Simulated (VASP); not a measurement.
# AlGa3N4 (P1) in VASP: further runs

Runs on AlGa3N4. Level: r2SCAN. Tasks: single point.

All numbers are computed with VASP 6.6.1; they aren't measurements. Logs are shortened: lines on timing, memory, paths and dates and some standing lists are left out, and cuts for length are marked.

## (1) The cell of the first run

The typed cell holds 8 atoms: a = 5.187 Å, b = 3.186 Å, c = 5.418 Å, α = 89.37°, β = 89.93°, γ = 90.84°.

## (2) Single point, r2SCAN (atoms moved at random and the cell strained at random)

The input, POSCAR:

```
AlGa3N4
1.0
    5.1866257081     -0.0378506768      0.0051706652
   -0.0233001617      3.1854512070      0.0174129856
    0.0017640333      0.0301752785      5.4175683093
Al Ga N
1 3 4
Direct
    0.0202622729      0.4634951961      0.6696631266
    0.4813530340      0.5211156406      0.3548902188
    0.5015619756     -0.0418080560      0.7822392127
    1.0003669694      0.0868332879      0.1875237355
    0.1338333357      0.4859501795      0.3358877618
    0.1341837826     -0.0772265273      0.8044255125
    0.6087782932     -0.0030189736      0.2088333264
    0.6072603466      0.5646592528      0.6565381058
```

The input, INCAR.step1:

```
PREC     = Accurate       # precision mode
ENCUT    = 520            # plane-wave cutoff, eV
ISMEAR   = 0              # smearing method
SIGMA    = 0.05           # smearing width, eV
LREAL    = False          # projectors in reciprocal space
LASPH    = True           # aspherical terms in the spheres
NELM     = 100            # most SCF steps
NBANDS   = 41             # bands
GGA      = PE             # functional
ALGO     = Normal         # electronic algorithm
EDIFF    = 1E-4           # SCF threshold, eV
LWAVE    = True           # write WAVECAR
LCHARG   = False          # write CHGCAR
```

The input, INCAR.step2:

```
PREC     = Accurate       # precision mode
ENCUT    = 520            # plane-wave cutoff, eV
EDIFF    = 1E-6           # SCF threshold, eV
ISMEAR   = 0              # smearing method
SIGMA    = 0.05           # smearing width, eV
LREAL    = False          # projectors in reciprocal space
LASPH    = True           # aspherical terms in the spheres
NELM     = 100            # most SCF steps
ALGO     = Normal         # electronic algorithm
ISIF     = 2              # what is computed and relaxed
LWAVE    = False          # write WAVECAR
LCHARG   = True           # write CHGCAR
METAGGA  = R2SCAN         # meta-GGA
LMIXTAU  = True         
LELF     = True           # ELF
LVHAR    = True         
NBANDS   = 41             # bands
ISTART   = 1
```

The input, KPOINTS:

```
regular mesh
0
Gamma
  6 8 4
```

Potentials or basis: VASP PAW PBE potentials, release 64 (Al, Ga_d, N).

Command:

```console
cat potpaw_PBE.64/Al/POTCAR potpaw_PBE.64/Ga_d/POTCAR potpaw_PBE.64/N/POTCAR > POTCAR
cp INCAR.step1 INCAR
mpirun -np 1 vasp_std > vasp.out
cp INCAR.step2 INCAR
mpirun -np 1 vasp_std > vasp.out
```

OUTCAR:

```text
PREC = Accurate
   ENCUT = 520
   EDIFF = 1E-6
   ISMEAR = 0
   LREAL = False
   LASPH = True
   NELM = 100
   ISIF = 2
   METAGGA = R2SCAN
   ISTART = 1

 ion  position               nearest neighbor table
   1  0.020  0.463  0.670-   6 1.74   5 1.90   6 1.96   8 2.17   4 2.89   2 2.94   3 3.00   4 3.04
                             3 3.05
   2  0.481  0.521  0.355-   8 1.77   5 1.81   7 1.82   7 1.98   3 2.72   3 2.92   1 2.94
   3  0.502  0.958  0.782-   8 1.54   6 1.91   8 2.11   2 2.72   2 2.92   1 3.00   1 3.05
   4  0.000  0.087  0.188-   5 1.66   7 2.05   5 2.19   6 2.26   1 2.89   1 3.04
   5  0.134  0.486  0.336-   4 1.66   2 1.81   1 1.90   4 2.19
   6  0.134  0.923  0.804-   1 1.74   3 1.91   1 1.96   4 2.26
   7  0.609  0.997  0.209-   2 1.82   2 1.98   4 2.05
   8  0.607  0.565  0.657-   3 1.54   2 1.77   3 2.11   1 2.17

  LATTYP: Found a triclinic cell.
 ALAT       =     6.1264306474
 B/A-ratio  =     1.2250256431
 C/A-ratio  =     0.5199738961
 COS(alpha) =     0.0021295811
 COS(beta)  =     0.5323395169
 COS(gamma) =     0.5869948361

  Lattice vectors:

 A1 = (   5.2099258698,  -3.2233018838,  -0.0122423204)
 A2 = (   5.1883897414,  -0.0076753983,   5.4227389745)
 A3 = (   0.0233001617,  -3.1854512070,  -0.0174129856)

Analysis of symmetry for initial positions (statically):
=====================================================================
 Subroutine PRICEL returns:
 Original cell was already a primitive cell.

 Routine SETGRP: Setting up the symmetry group for a
 triclinic supercell.

 Subroutine GETGRP returns: Found  1 space group operations
 (whereof  1 operations were pure point group operations)
 out of a pool of  2 trial point group operations.

The static configuration has the point symmetry C_1 .

Analysis of symmetry for dynamics (positions and initial velocities):
=====================================================================
 Subroutine PRICEL returns:
 Original cell was already a primitive cell.

 Routine SETGRP: Setting up the symmetry group for a
 triclinic supercell.

 Subroutine GETGRP returns: Found  1 space group operations
 (whereof  1 operations were pure point group operations)
 out of a pool of  2 trial point group operations.

The dynamic configuration has the point symmetry C_1 .

 Subroutine INISYM returns: Found  1 space group operations
 (whereof  1 operations are pure point group operations),
 and found     1 'primitive' translations

----------------------------------------------------------------------------------------

                                     Primitive cell

  volume of cell :      89.5001

  direct lattice vectors                    reciprocal lattice vectors
     5.186625708 -0.037850677  0.005170665     0.192813945  0.001410735 -0.000070640
    -0.023300162  3.185451207  0.017412986     0.002292898  0.313953604 -0.001749435
     0.001764033  0.030175278  5.417568309    -0.000191396 -0.001010447  0.184590350

  length of vectors
     5.186766396  3.185584013  5.417652632     0.192819118  0.313966851  0.184593214

  position of ions in fractional coordinates (direct lattice)
     0.020262273  0.463495196  0.669663127
     0.481353034  0.521115641  0.354890219
     0.501561976  0.958191944  0.782239213
     0.000366969  0.086833288  0.187523736
     0.133833336  0.485950180  0.335887762
     0.134183783  0.922773473  0.804425513
     0.608778293  0.996981026  0.208833326
     0.607260347  0.564659253  0.656538106

  ion indices of the primitive-cell ions
   primitive index   ion index
                 1           1
                 2           2
                 3           3
                 4           4
                 5           5
                 6           6
                 7           7
                 8           8

----------------------------------------------------------------------------------------

 KPOINTS: regular mesh

Automatic generation of k-mesh.
 Grid dimensions read from file:
 generate k-points for:    6    8    4

 Generating k-lattice:

  Cartesian coordinates                     Fractional coordinates (reciprocal lattice)
     0.032135657  0.000235122 -0.000011773     0.166666667  0.000000000 -0.000000000
     0.000286612  0.039244201 -0.000218679     0.000000000  0.125000000  0.000000000
    -0.000047849 -0.000252612  0.046147587    -0.000000000  0.000000000  0.250000000

  Length of vectors
     0.032136520  0.039245856  0.046148304

  Shift w.r.t. Gamma in fractional coordinates (k-lattice)
     0.000000000  0.000000000  0.000000000

 Subroutine IBZKPT returns following result:
 ===========================================

 Found    100 irreducible k-points:

 Following reciprocal coordinates:
            Coordinates               Weight
  0.000000  0.000000  0.000000      1.000000
  0.166667  0.000000  0.000000      2.000000
  0.333333  0.000000  0.000000      2.000000
  0.500000  0.000000  0.000000      1.000000
  0.000000  0.125000 -0.000000      2.000000
  0.166667  0.125000  0.000000      2.000000
[... 16 lines left out ...]
  0.000000  0.500000 -0.000000      1.000000
  0.166667  0.500000  0.000000      2.000000
 [... further k-points ...]
   k-points           NKPTS =    100   k-points in BZ     NKDIM =    100   number of bands    NBANDS=     41
   number of dos      NEDOS =    301   number of ions     NIONS =      8
   total plane-waves  NPLWV =  38400
   dimension x,y,z NGX =    40 NGY =   24 NGZ =   40
   dimension x,y,z NGXF=    80 NGYF=   48 NGZF=   80
   ions per type =               1   3   4
   NGX,Y,Z   is equivalent  to a cutoff of  12.82, 12.52, 12.27 a.u.
   NGXF,Y,Z  is equivalent  to a cutoff of  25.64, 25.05, 24.55 a.u.
 SYSTEM =  unknown system
   PREC   = accura    normal or accurate (medium, high low for compatibility)
   ISTART =      1    job   : 0-new  1-cont  2-samecut
   ICHARG =      0    charge: 1-file 2-atom 10-const
   ISPIN  =      1    spin polarized calculation?
   LNONCOLLINEAR =      F non collinear calculations
   LSORBIT =      F    spin-orbit coupling
   LASPH  =      T    aspherical Exc in radial PAW
   ENCUT  =  520.0 eV  38.22 Ry    6.18 a.u.   9.64  5.92 10.07*2*pi/ulx,y,z
   NELM   =    100;   NELMIN=  2; NELMDL=  0     # of ELM steps
   EDIFF  = 0.1E-05   stopping-criterion for ELM
   LREAL  =      F    real-space projection
[... 7 lines left out ...]
   TEBEG  =    0.0;   TEEND  =   0.0 temperature during run
   PSTRESS=    0.0 pullay stress
   NELECT =      62.0000    total number of electrons
   NUPDOWN=      -1.0000    fix difference up-down
   EMIN   =  10.00;   EMAX   =-10.00  energy-range for DOS
   EFERMI =   0.00;   METHOD = LEGACY
   ISMEAR =     0;   SIGMA  =   0.05  broadening in eV -4-tet -1-fermi 0-gaus
   EFERMI_NEDOS =   21; number of points for ismear=-14 and -15
   IALGO  =     38    algorithm
   IMIX   =      4    mixing-type and parameters
     AMIX     =   0.40;   BMIX     =  1.00
     AMIX_MAG =   1.60;   BMIX_MAG =  1.00
  volume/ion in A,a.u.               =      11.19        75.50
  Fermi-wavevector in a.u.,A,eV,Ry     =   1.448541  2.737346 28.548716  2.098271
  Thomas-Fermi vector in A             =   2.566370
   LORBIT       =      0    0 simple, 1 ext, 2 COOP (PROOUT), +10 PAW based schemes
   METAGGA = R2SCAN    functional components
   LHFCALC =     F    Hartree Fock is set to
   AEXX    =    0.0000 exact exchange contribution
   IVDW    =     0    specifies the selected vdW correction
   LEPSILON=     F    determine dielectric tensor
   LRPA    =     F    only Hartree local field effects (RPA)
 non-spin polarized calculation
 Gauss-broadening in eV      SIGMA  =   0.05
  energy-cutoff  :      520.00
  volume of cell :       89.50
 maximum number of plane-waves:      2440
 NGX is ok and might be reduce to    40

 number of electron      61.9999992 magnetization

 Free energy of the ion-electron system (eV)
  ---------------------------------------------------
  ext. energy  EPLUGINS =         0.00000000
  ---------------------------------------------------
  free energy    TOTEN  =       -79.40763183 eV

  energy without entropy =      -79.40763183  energy(sigma->0) =      -79.40763183

 E-fermi :   6.1668     XC(G=0): -12.2937

 val. band max:        5.8885792591   @ k =   0.0000   0.0000   0.0000
 cond. band min:       7.8250276899   @ k =   0.0000   0.0000   0.0000
 fundamental gap:      1.9364484308
 Fermi energy:         6.1668090143

 k-point     1 :       0.0000    0.0000    0.0000
  band No.  band energies     occupation
      1     -12.5419      2.00000
      2     -11.6068      2.00000
      3     -10.2146      2.00000
      4      -9.7911      2.00000
      5      -8.9132      2.00000
      6      -8.7959      2.00000
[... 33 lines left out ...]
     40      16.5186      0.00000
     41      16.6902      0.00000

 k-point     2 :       0.1667    0.0000    0.0000
  band No.  band energies     occupation
      1     -12.5060      2.00000
      2     -11.6126      2.00000
      3     -10.1979      2.00000
      4      -9.7805      2.00000
      5      -8.9135      2.00000
      6      -8.7984      2.00000
[... 33 lines left out ...]
     40      16.1829      0.00000
     41      16.3951      0.00000

 k-point     3 :       0.3333    0.0000    0.0000
  band No.  band energies     occupation
      1     -12.4285      2.00000
      2     -11.6287      2.00000
      3     -10.1618      2.00000
      4      -9.7577      2.00000
      5      -8.9143      2.00000
      6      -8.8052      2.00000
[... 875 lines left out ...]
      2     -11.2814      2.00000
      3      -9.9055      2.00000
      4      -9.5373      2.00000
      5      -8.8628      2.00000
      6      -8.6976      2.00000
[... 33 lines left out ...]
     40      16.0994      0.00000
     41      16.3145      0.00000

 k-point    24 :       0.1667    0.5000    0.0000
  band No.  band energies     occupation
      1     -12.0089      2.00000
      2     -11.2813      2.00000
      3      -9.8819      2.00000
      4      -9.5230      2.00000
      5      -8.8633      2.00000
      6      -8.6949      2.00000
[... 33 lines left out ...]
     40      15.5211      0.00000
     41      15.9664      0.00000

 [... further k-points ...]

------------------------ aborting loop because EDIFF is reached ----------------------------------------

  FORCE on cell =-STRESS in cart. coord.  units (eV):
  Direction    XX          YY          ZZ          XY          YZ          ZX
  --------------------------------------------------------------------------------------
  -------------------------------------------------------------------------------------
  Total        6.1548319     19.5527162     11.9453022      0.8870648     12.0990809      1.2829460
  in kB      110.1800805    350.0209098    213.8375810     15.8796985    216.5904354     22.9665248
  external PRESSURE =     224.6795238 kB  Pullay stress =       0.0000000 kB

 VOLUME and BASIS-vectors are now :
 -----------------------------------------------------------------------------
  energy-cutoff  :      520.00
  volume of cell :       89.50
      direct lattice vectors                 reciprocal lattice vectors
     5.186625708 -0.037850677  0.005170665     0.192813945  0.001410735 -0.000070640
    -0.023300162  3.185451207  0.017412986     0.002292898  0.313953604 -0.001749435
     0.001764033  0.030175278  5.417568309    -0.000191396 -0.001010447  0.184590350

 POSITION                                       TOTAL-FORCE (eV/Angst)
 -----------------------------------------------------------------------------------
      0.09547      1.49588      3.63612        -1.926151     -1.718080     -1.100417
      2.48508      1.65248      1.93421         1.495487     -1.837780     -4.048529
      2.58047      3.05689      4.25711        -3.836138     11.407025      8.635123
      0.00021      0.28225      1.01744        -3.497688     -6.800925     -3.672168
      0.68341      1.55304      1.82885        -0.580174      5.078051      2.979588
      0.67588      2.95864      4.37479        -1.163478      3.975363      1.945838
      3.13464      3.15909      1.15188         1.899679      2.291264     -2.971092
      3.13763      1.79552      3.56981         7.608462    -12.394918     -1.768343
 -----------------------------------------------------------------------------------
    total drift:                                0.003011     -0.005826      0.024042

  FREE ENERGIE OF THE ION-ELECTRON SYSTEM (eV)
  ---------------------------------------------------
  free  energy   TOTEN  =       -79.4076318296 eV

  energy  without entropy=      -79.4076318296  energy(sigma->0) =      -79.40763183
```

Wall time 9.1 min (1 thread of Intel Xeon 6975P-C (Granite Rapids), shared host); peak memory 0.4 GiB.

Results:

- Free energy: -79.4076 eV
- Pressure: 22.5 GPa
- Largest force: 14.812 eV/Å
- Band gap on the k mesh: 1.94 eV

Forces on the atoms (eV/Å):
```
Al   -1.926  -1.718  -1.100
Ga    1.495  -1.838  -4.049
Ga   -3.836  11.407   8.635
Ga   -3.498  -6.801  -3.672
N    -0.580   5.078   2.980
N    -1.163   3.975   1.946
N     1.900   2.291  -2.971
N     7.608 -12.395  -1.768
```

Stress tensor (GPa, compression positive):
```
11.02  1.59  2.30
 1.59 35.00 21.66
 2.30 21.66 21.38
```

Levels at points of the mesh, in eV from the valence-band top:
```
           k point  band 28  band 29  band 30  band 31  band 32  band 33  band 34  band 35
(0.00, 0.00, 0.00)    -1.26    -0.67    -0.30     0.00     1.94     4.02     4.59     5.23
(0.50, 0.00, 0.00)    -1.92    -1.24    -0.79    -0.08     3.67     3.89     4.65     4.96
(0.00, 0.50, 0.00)    -2.84    -2.53    -2.30    -1.46     4.85     5.01     5.94     6.78
(0.50, 0.50, 0.00)    -2.80    -2.42    -2.03    -1.22     4.48     5.52     5.85     6.26
(0.00, 0.00, 0.50)    -2.16    -1.15    -0.95    -0.37     3.96     4.23     5.62     6.27
(0.50, 0.00, 0.50)    -2.18    -1.92    -1.72    -0.90     4.47     4.73     5.39     6.16
(0.00, 0.50, 0.50)    -2.68    -2.18    -1.74    -0.75     3.84     4.39     5.22     5.79
(0.50, 0.50, 0.50)    -2.13    -1.97    -1.83    -1.02     3.10     4.15     4.26     5.29
```

Caveat: the cell differs from its parent crystal (atoms moved at random and the cell strained at random); the stress differs along the axes, from 11 to 35 GPa; the PAW data sets were made with another functional, which shifts forces and pressure a little.

[end of part 1 of 2]
